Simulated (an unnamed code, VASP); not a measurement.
## Two plane-wave programs on Lu

```
CELL_PARAMETERS angstrom
3.38218 0.00000 0.00000
-1.69109 2.92905 0.00000
0.00000 0.00000 5.25328
ATOMIC_POSITIONS crystal
Lu 0.33333 0.66667 0.25000
Lu 0.66667 0.33333 0.75000
```

Alike in both runs: functional LDA; k mesh 16 × 16 × 10; occupations fermi-dirac, width 0.08 eV; no spin polarisation.

The unnamed code relaxed the structure, and its values are those at the end. VASP's run is a single point on that final structure, the one shown.

```csv
,VASP,unnamed code
version,VASP 6.6.1,unnamed code
potentials or method,"VASP PAW PBE potentials, release 64 (Lu)","PAW with the unnamed code's default frozen-core files, scalar-relativistic"
plane-wave cutoff (eV),520,420
valence electrons in the cell,50,50
```

|  | VASP | unnamed code | unnamed code less VASP |
| --- | --- | --- | --- |
| pressure (GPa) | 0.2 | 0.0 | -0.25 |

VASP's potentials were made for PBE, not for LDA. LDA's correlation is that of Perdew and Zunger in VASP and of Perdew and Wang (1992) in the unnamed code.

Spin-orbit coupling is off throughout.

How long it took:

- unnamed code: 48 s of wall time on 1 thread of an Intel Xeon 6975P-C (Granite Rapids), started by `dft run input.yaml --threads 1 --pin off --max-ram 3072MiB --backend cpu --events-out ev --progress --plain --runs-dir out`.

Each run was timed once on a host shared with other jobs, which can slow it. The unnamed code's time covers its whole relaxation, of 5 steps. The unnamed code was a development build.
